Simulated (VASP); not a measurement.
A run of VASP 6.6.1:

INCAR

```
SYSTEM = SnO
ALGO = Normal
DIPOL = 0.5 0.5 0.500
EDIFF = 1E-6
ENCUT = 520
GGA = PE
GGA_COMPAT = .FALSE.
IDIPOL = 3
ISIF = 2
ISMEAR = 0
IVDW = 12
LASPH = .TRUE.
LCHARG = .FALSE.
LDIPOL = .TRUE.
LREAL = .FALSE.
LWAVE = .FALSE.
NBANDS = 28
NELM = 120
NELMDL = -8
PREC = Accurate
SIGMA = 0.01
```

File KPOINTS:

```
k-points
0
G
  8 8 1
  0 0 0
```

The input POSCAR:

```
SnO
1.0
    4.8020000000      0.0000000000      0.0000000000
    0.0000000000      4.8020000000      0.0000000000
    0.0000000000      0.0000000000     30.0000000000
Sn O
2 2
Direct
    0.0000000000      0.0000000000      0.5000000000
    0.5000000000      0.5000000000      0.5000000000
    0.0000000000      0.5000000000      0.5121166667
    0.5000000000      0.0000000000      0.4878833333
```

Potentials or basis: VASP PAW PBE potentials, release 64 (Sn_d, O).

The run is started by

```bash
$ cat potpaw_PBE.64/Sn_d/POTCAR potpaw_PBE.64/O/POTCAR > POTCAR
$ mpirun -np 1 vasp_std > vasp.out
```

Hardware: 1 thread of Oxide Virtual Turin-like Processor (shared host).

Question: Estimate the wall time of this run.

Answer: Wall time 17 min on 1 thread of Oxide Virtual Turin-like Processor, with other jobs on the host, peak memory 0.68 GiB. Counts: scf iterations 27, k points 15.
